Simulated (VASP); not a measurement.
# AlCo: single point with PBE

The system is AlCo.

```
Al Co
1.0
     2.78060    0.00000    0.00000
     0.00000    2.85190    0.00000
     0.00000    0.00000    2.85190
Al Co
1 1
Direct
  0.00000 0.00000 0.00000
  0.50000 0.50000 0.50000
```

This cell differs from its parent crystal: strain -0.0250 x Voigt [1, 0, 0, 0, 0, 0].

| Property | Result |
| --- | --- |
| Program | VASP 6.6.1 |
| Task | single point |
| Functional | PBE |
| Potentials or basis | VASP PAW PBE potentials, release 64 (Al, Co) |
| Cutoff | 520 eV |
| k mesh | 22 × 22 × 22 |
| Occupations | gaussian, width 0.15 eV |
| Spin | no spin polarisation |
| Dipole correction | no |
| Further INCAR settings | ALGO = Fast; EDIFF = 1e-06; NBANDS = 13 |

```
Pressure               : 4.6 GPa
Band gap on the k mesh : zero (bands 6 and 7 overlap by 2.66 eV)
```

Stress tensor (GPa, compression positive):
```
7.91 0.00 0.00
0.00 2.90 0.00
0.00 0.00 2.90
```

Levels at points of the mesh, in eV from the Fermi level:
```tsv
k point	band 4	band 5	band 6	band 7	band 8	band 9
(0.00, 0.00, 0.00)	-0.91	-0.81	-0.81	5.79	5.79	6.74
(0.50, 0.00, 0.00)	-1.80	-1.80	-0.78	0.37	8.46	10.53
(0.00, 0.50, 0.00)	-1.82	-1.62	-0.70	0.13	8.43	10.45
(0.50, 0.50, 0.00)	-2.56	-1.59	-1.57	-0.20	2.61	3.69
(0.00, 0.50, 0.50)	-2.82	-1.44	-1.44	-0.28	2.36	3.45
(0.50, 0.50, 0.50)	-0.23	-0.13	2.38	2.38	2.48	4.35
```

Run time: 3.4 min on 1 thread of AMD EPYC 9R45 96-Core Processor (Zen 5), on a shared host, peak memory 0.36 GiB.

Caveat: the cell differs from its parent crystal (strain -0.0250 x Voigt [1, 0, 0, 0, 0, 0]); the stress differs along the axes, from 3 to 8 GPa; the run has no spin polarisation. Spin polarisation is off, so any magnetic state and its effect on volume and gap are missing.
